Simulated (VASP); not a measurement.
Crystal: CaAl5ZnSi9.

```
Al Si Ca Zn
1.0
    -4.11834    4.11834   -4.11834
     4.11834    4.11834    4.11834
     4.11834   -4.11834   -4.11834
Al Si Ca Zn
5 9 1 1
Direct
  0.24698 0.99579 0.74685
  0.00123 0.25183 0.75395
  0.24958 0.24833 0.49679
  0.75432 0.99779 0.25118
  0.50277 0.50269 0.00454
  0.49604 0.00236 0.50084
  0.75339 0.49939 0.75064
  0.99385 0.49812 0.49625
  0.50102 0.24847 0.24351
  0.75095 0.74764 0.50138
  0.24643 0.49906 0.25082
  0.99884 0.74503 0.25580
  0.74693 0.25407 0.00205
  0.25626 0.75886 0.01235
  0.00067 0.99888 0.00045
  0.50194 0.74742 0.74757
```

* Program: VASP 6.6.1
* Task: relaxation of cell and atoms
* Functional: PBE
* Potentials or basis: VASP PAW PBE potentials, release 64 (Al, Si, Ca_sv, Zn)
* Cutoff: 600 eV
* k mesh: 2 × 2 × 2, shifted
* Occupations: gaussian, width 0.1 eV
* Spin: no spin polarisation

At the start: pressure -5.5 GPa; volume 17.46 Å³/atom.

Question: How do energy, volume and symmetry change on relaxing?

Answer: Over 25 steps the energy falls by 88.1 meV/atom and the volume is 16.31 Å³/atom (-6.6 %); space group P1 (No. 1, to 0.1 Å) before and after.

Step by step:
```csv
step,energy change (eV),largest force (eV/Å),pressure (GPa),volume (Å³)
1,0.0000,1.0942,-5.55,279.40
2,-0.8450,0.8190,0.14,255.62
3,-0.8858,0.7817,2.13,249.63
4,-1.1582,0.4508,1.77,251.51
5,-1.2517,0.3551,1.69,253.23
6,-1.3081,0.2116,-0.77,261.03
7,-1.3096,0.2283,-0.43,259.89
8,-1.3305,0.1879,-0.25,259.42
9,-1.3518,0.1966,0.38,258.10
10,-1.3643,0.1797,0.14,259.16
11,-1.3689,0.1696,-0.10,260.29
12,-1.3798,0.1059,-0.08,260.15
13,-1.3847,0.0964,-0.03,259.97
14,-1.3903,0.0875,0.03,259.70
15,-1.3907,0.0934,0.06,259.61
16,-1.3955,0.0775,0.00,259.82
17,-1.3981,0.0759,-0.05,260.10
18,-1.4023,0.0822,0.10,259.83
19,-1.4028,0.0851,0.19,259.70
20,-1.4055,0.0559,0.03,260.46
21,-1.4060,0.0787,-0.19,261.52
22,-1.4062,0.0689,-0.11,261.15
23,-1.4077,0.0489,0.02,260.88
24,-1.4080,0.0420,0.09,260.69
25,-1.4094,0.0354,0.02,260.92
```

Final structure:
```
CELL_PARAMETERS angstrom
-3.99483 4.07493 -3.97355
4.04821 4.10780 3.95343
3.99587 -4.05574 -3.95493
ATOMIC_POSITIONS crystal
Al 0.26492 0.00219 0.74871
Al 0.01101 0.27754 0.76037
Al 0.25084 0.25720 0.51125
Al 0.73254 0.01345 0.26340
Al 0.51281 0.50650 0.00847
Si 0.49903 0.98070 0.50090
Si 0.71699 0.46874 0.73154
Si 0.00291 0.49874 0.50651
Si 0.53344 0.27562 0.28533
Si 0.73012 0.73575 0.46543
Si 0.25744 0.52704 0.27146
Si 0.02145 0.74176 0.28025
Si 0.73334 0.26068 0.97574
Si 0.25270 0.73035 0.96679
Ca 0.99375 0.98718 0.99395
Zn 0.48792 0.73229 0.74487
```

Caveat: the k points lie up to 0.55 Å⁻¹ apart in the final cell, too coarse for converged energies and pressures of a metal; an odd number of electrons without spin polarisation forces a metal; a magnetic or distorted state may lie lower.

Time and hardware: the PBE cell relaxation behind this (16 atoms in its input) took 49 min (wall time) on one MPI rank of virtual AMD Turin. The command was `mpirun -np 1 vasp_std > vasp.out`. The host was shared, so the time is rough.
